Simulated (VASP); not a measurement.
A run of VASP 6.6.1 is set up as follows.

Contents of INCAR:

```
PREC = Accurate
ENCUT = 520
EDIFF = 1E-6
ISMEAR = -1
SIGMA = 0.05
LREAL = False
LASPH = True
NELM = 80
ALGO = Normal
ISIF = 2
LWAVE = False
LCHARG = False
GGA = PE
NBANDS = 30
```

File KPOINTS:

```
Automatic mesh
0
Gamma
  6 6 6
```

The input POSCAR:

```
Ga3Se
1.0
    4.4324650000      0.0000000000      0.0000000000
    0.0000000000      4.4324650000      0.0000000000
    0.0000000000      0.0000000000      4.4324650000
Se Ga
1 3
Direct
    0.0009510000      0.0023570000      0.0027340000
    0.5122880000      0.4914970000     -0.0003980000
    0.5063790000      0.0011830000      0.4970060000
    0.0050230000      0.4984880000      0.4909640000
```

Potentials or basis: VASP PAW PBE potentials, release 64 (Se, Ga_d).

Command:

```console
$ cat potpaw_PBE.64/Se/POTCAR potpaw_PBE.64/Ga_d/POTCAR > POTCAR
$ mpirun -np 1 vasp_std > vasp.out
```

(1) Predict the pressure.

(2) What does it give for the largest force?

Results:

(1) -0.4 GPa.

(2) 0.084 eV/Å.

Caveat: the cell differs from its parent crystal (atoms moved at random).

Time and hardware: the PBE single point behind this (4 atoms in its input) needed 2.1 min of wall time on one MPI rank of AMD EPYC 9R45 (Zen 5). The host was shared with other jobs, which can slow a run.
